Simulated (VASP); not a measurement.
Input of a VASP 6.6.1 run:

INCAR

```
SYSTEM = GaN
PREC     = Accurate       ! precision mode
ENCUT    = 520            ! plane-wave cutoff, eV
EDIFF    = 1E-6           ! SCF threshold, eV
ISMEAR   = 0              ! smearing method
SIGMA    = 0.05           ! smearing width, eV
LREAL    = .FALSE.        ! projectors in reciprocal space
LASPH    = .TRUE.         ! aspherical terms in the spheres
NELM     = 100            ! most SCF steps
ALGO     = Normal         ! electronic algorithm
ISIF     = 2              ! what is computed and relaxed
LWAVE    = .FALSE.        ! write WAVECAR
LCHARG   = .TRUE.         ! write CHGCAR
GGA      = CA             ! functional
LELF     = .TRUE.         ! ELF
LVHAR    = .TRUE.       
NBANDS   = 46             ! bands
```

KPOINTS

```
regular mesh
0
G
  10 10 3
  0 0 0
```

Contents of POSCAR:

```
GaN
1.0
   -3.1799996605      0.0000000000      0.0000000000
   -1.5899998302     -2.7539604900      0.0000000000
   -0.9539998981      0.0000000000     10.3320000000
Ga N
4 4
Direct
    0.0614583333      0.3333333333      0.9062500000
    0.2114583333      0.3333333333      0.4062500000
    0.6197916667      0.6666666667      0.1562500000
    0.4697916667      0.6666666667      0.6562500000
    0.3052083333      0.3333333333      0.0937500000
    0.1552083333      0.3333333333      0.5937500000
    0.5635416667      0.6666666667      0.3437500000
    0.4135416667      0.6666666667      0.8437500000
```

Potentials or basis: VASP PAW LDA potentials, release 64 (Ga_d, N).

Launch:

```console
$ cat potpaw_LDA.64/Ga_d/POTCAR potpaw_LDA.64/N/POTCAR > POTCAR
$ mpirun -np 1 vasp_std > vasp.out
```

Q: Estimate the band gap on the k mesh.

A: 1.45 eV.

Q: Estimate the largest force.

A: 1.358 eV/Å.

Forces in eV/Å, atoms in the order of the input:
```
Ga  -1.075  0.188  0.341
Ga   0.016 -0.003 -0.286
Ga   0.144 -0.323  0.143
Ga  -0.066 -0.044 -0.319
N    1.193  0.447 -0.469
N   -0.004 -0.017  0.248
N    0.061  0.036  0.312
N   -0.268 -0.284  0.031
```

Caveat: the cell stands under tension; forces of over 1 eV/Å act on the atoms, so gaps and moduli don't describe the material at rest.

Run time: the LDA single point behind this (8 atoms in its input) took 15 min of wall time on one MPI rank of Intel Xeon 8259CL. The host was shared, so the time is rough.
